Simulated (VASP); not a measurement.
# AlN in VASP: a series of runs, part 2 of 2

VASP 6.6.1.

**3. Single point, PBE (strain +1.0%)**

INCAR reads:

```
  PREC = Accurate
  ENCUT = 520
  EDIFF = 1E-6
  ISMEAR = -1
  SIGMA = 0.02
  LREAL = False
  LASPH = True
  NELM = 120
  ALGO = Normal
  ISIF = 2
  LWAVE = False
  LCHARG = False
  LDIPOL = True
  IDIPOL = 3
  DIPOL = 0.5 0.5 0.333
  GGA = PE
  NBANDS = 11
  GGA_COMPAT = False
  NELMDL = -8
```

KPOINTS reads:

```
Automatic mesh
0
Gamma
  12 12 1
```

POSCAR reads:

```
AlN
1.0
    3.1352801843      0.0000000000      0.0000000000
   -1.5676400921      2.7152322876      0.0000000000
    0.0000000000      0.0000000000     24.6000000000
Al N
1 1
Direct
    0.3333333333      0.6666666667      0.3333333333
    0.6666666667      0.3333333333      0.3333333333
```

Potentials or basis: VASP PAW PBE potentials, release 64 (Al, N).

Command:

```sh
$ cat potpaw_PBE.64/Al/POTCAR potpaw_PBE.64/N/POTCAR > POTCAR
$ mpirun -np 1 vasp_std > vasp.out
```

Wall time 68 s (1 thread of Intel Xeon 8481C, shared host); peak memory 0.32 GiB.

Results (log left out):

- Free energy: -13.8679 eV
- Band gap on the k mesh: 2.88 eV (least direct gap 3.61 eV)

Levels at points of the mesh, in eV from the valence-band top:
| k point | band 1 | band 2 | band 3 | band 4 | band 5 | band 6 | band 7 | band 8 | band 9 |
| --- | --- | --- | --- | --- | --- | --- | --- | --- | --- |
| (0.00, 0.00, 0.00) | -13.66 | -2.24 | -0.73 | -0.73 | 2.88 | 4.86 | 5.29 | 5.76 | 5.82 |
| (0.50, 0.00, 0.00) | -12.30 | -4.83 | -1.46 | -0.29 | 5.28 | 6.08 | 8.28 | 9.49 | 9.83 |

Caveat: the cell differs from its parent crystal (strain +1.0%).

**4. Single point, r2SCAN (strain -4.0%)**

POSCAR reads:

```
AlN
1.0
    2.9800682939      0.0000000000      0.0000000000
   -1.4900341470      2.5808148476      0.0000000000
    0.0000000000      0.0000000000     24.6000000000
Al N
1 1
Direct
    0.3333333333      0.6666666667      0.3333333333
    0.6666666667      0.3333333333      0.3333333333
```

INCAR.step1 reads:

```
SYSTEM = AlN
PREC = Accurate ; ENCUT = 580
ISMEAR = 0 ; SIGMA = 0.01
LREAL = .False. ; LASPH = .True.
NELM = 120 ; LDIPOL = .True.
IDIPOL = 3 ; DIPOL = 0.5 0.5 0.333
NBANDS = 11 ; GGA = PE
ALGO = Normal ; EDIFF = 1E-5
LWAVE = .True. ; LCHARG = .False.
GGA_COMPAT = .False. ; NELMDL = -8
```

INCAR.step2 reads:

```
SYSTEM = AlN
PREC = Accurate ; ENCUT = 580
EDIFF = 1E-6 ; ISMEAR = 0
SIGMA = 0.01 ; LREAL = .False.
LASPH = .True. ; NELM = 120
ALGO = Normal ; ISIF = 2
LWAVE = .False. ; LCHARG = .False.
LDIPOL = .True. ; IDIPOL = 3
DIPOL = 0.5 0.5 0.333 ; METAGGA = R2SCAN
LMIXTAU = .True. ; NBANDS = 11
ISTART = 1 ; GGA_COMPAT = .False.
```

KPOINTS reads:

```
Automatic mesh
0
Gamma
  12 12 1
  0 0 0
```

Potentials or basis: VASP PAW PBE potentials, release 64 (Al, N).

Command:

```sh
$ cat potpaw_PBE.64/Al/POTCAR potpaw_PBE.64/N/POTCAR > POTCAR
$ cp INCAR.step1 INCAR
$ mpirun -np 1 vasp_std > vasp.out
$ cp INCAR.step2 INCAR
$ mpirun -np 1 vasp_std > vasp.out
```

OUTCAR:

```text
SYSTEM = AlN
   PREC = Accurate
   ENCUT = 580
   EDIFF = 1E-6
   ISMEAR = 0
   LREAL = .False.
   LASPH = .True.
   NELM = 120
   ISIF = 2
   METAGGA = R2SCAN
   ISTART = 1

 ion  position               nearest neighbor table
   1  0.333  0.667  0.333-   2 1.72   2 1.72   2 1.72
   2  0.667  0.333  0.333-   1 1.72   1 1.72   1 1.72

  LATTYP: Found a hexagonal cell.
 ALAT       =     2.9800682939
 C/A-ratio  =     8.2548443773

[... 453 lines left out ...]

 vacuum level on the upper side and lower side of the slab       (xc-potential included)         0.004         0.004

  FORCE on cell =-STRESS in cart. coord.  units (eV):
  Direction    XX          YY          ZZ          XY          YZ          ZX
  --------------------------------------------------------------------------------------
  -------------------------------------------------------------------------------------
  Total        5.3881634      5.3881634     -0.0055283     -0.0000000      0.0000000      0.0000000
  in kB       45.6281826     45.6281826     -0.0468145     -0.0000000      0.0000000      0.0000000
  external PRESSURE =      30.4031835 kB  Pullay stress =       0.0000000 kB

 VOLUME and BASIS-vectors are now :
 -----------------------------------------------------------------------------
  energy-cutoff  :      580.00
  volume of cell :      189.20
      direct lattice vectors                 reciprocal lattice vectors
     2.980068294  0.000000000  0.000000000     0.335562780  0.193737261  0.000000000
    -1.490034147  2.580814848  0.000000000     0.000000000  0.387474522  0.000000000
     0.000000000  0.000000000 24.600000000     0.000000000  0.000000000  0.040650407

 POSITION                                       TOTAL-FORCE (eV/Angst)
 -----------------------------------------------------------------------------------
     -0.00000      1.72054      8.20000         0.000000      0.000000     -0.000000
      1.49003      0.86027      8.20000        -0.000000      0.000000      0.000000
 -----------------------------------------------------------------------------------
    total drift:                               -0.000000     -0.000000      0.000038

  FREE ENERGIE OF THE ION-ELECTRON SYSTEM (eV)
  ---------------------------------------------------
  free  energy   TOTEN  =       -17.8206743926 eV

  energy  without entropy=      -17.8206743926  energy(sigma->0) =      -17.82067439

 vacuum level on the upper side and lower side of the slab         1.212         1.213
```

Run time: 4.5 min. Hardware: 1 thread of Intel Xeon 8481C, shared host; peak memory 0.38 GiB.

Results:

* Free energy: -17.8207 eV
* Band gap on the k mesh: 3.76 eV (least direct gap 4.30 eV)

Caveat: the cell differs from its parent crystal (strain -4.0%); the PAW data sets were made with another functional, which shifts forces and pressure a little.

**5. Overview**

| level | cell | cutoff (eV) | smearing | gap on the mesh (eV) |
| --- | --- | --- | --- | --- |
| r2SCAN | a = 3.011, b = 3.011, c = 24.600 Å, angles 90.0, 90.0, 120.0°, 2 atoms | 580 | gaussian 0.01 eV | 3.70 |
| PBE | a = 3.135, b = 3.135, c = 24.600 Å, angles 90.0, 90.0, 120.0°, 2 atoms | 520 | fermi-dirac 0.02 eV | 2.88 |
| r2SCAN | a = 2.980, b = 2.980, c = 24.600 Å, angles 90.0, 90.0, 120.0°, 2 atoms | 580 | gaussian 0.01 eV | 3.76 |

Alike in all rows: task single point; potentials or basis VASP PAW PBE potentials, release 64 (Al, N); no spin polarisation; k mesh 12 × 12 × 1.

Caveats: the PAW data sets were made with another functional, which shifts forces and pressure a little (at least some runs).

Total energies depend on the potentials used, so only differences within one code and one set of settings carry meaning.
